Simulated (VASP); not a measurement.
CoSi2, 3 atoms in the cell. The structure is cubic, space group Fm-3m (No. 225). The conventional cell has a = 5.347 Å, b = 5.347 Å, c = 5.347 Å, α = 90.00°, β = 90.00°, γ = 90.00°. Co (site symmetry m-3m) has 8 Si at 2.32 Å within 3.1 Å. Si (site symmetry -43m) has 4 Co at 2.32 Å and 6 Si at 2.67 Å within 3.1 Å. 

* Program: VASP 6.6.1
* Task: single point
* Functional: PBEsol
* Potentials or basis: VASP PAW PBE potentials, release 64 (Co, Si)
* Cutoff: 520 eV
* k mesh: 11 × 11 × 11
* Occupations: fermi-dirac, width 0.05 eV
* Spin: collinear spin, ferromagnetic start
* Starting moments: [2.0, 0.0, 0.0] μB
* Dipole correction: no
* Further INCAR settings: ALGO = Normal; EDIFF = 1e-07; NBANDS = 20

Potentials or basis: VASP PAW PBE potentials, release 64 (Co, Si).

The run is started by

```bash
$ cat potpaw_PBE.64/Co/POTCAR potpaw_PBE.64/Si/POTCAR > POTCAR
$ mpirun -np 1 vasp_std > vasp.out
```

Hardware: 1 thread of AMD EPYC 9R45 96-Core Processor (Zen 5) (shared host).

How long does it take, and how much memory?

It took 53 s on 1 thread of AMD EPYC 9R45 96-Core Processor (Zen 5), with other jobs on the host, peak memory 0.18 GiB. Counts: scf iterations 15, k points 56.
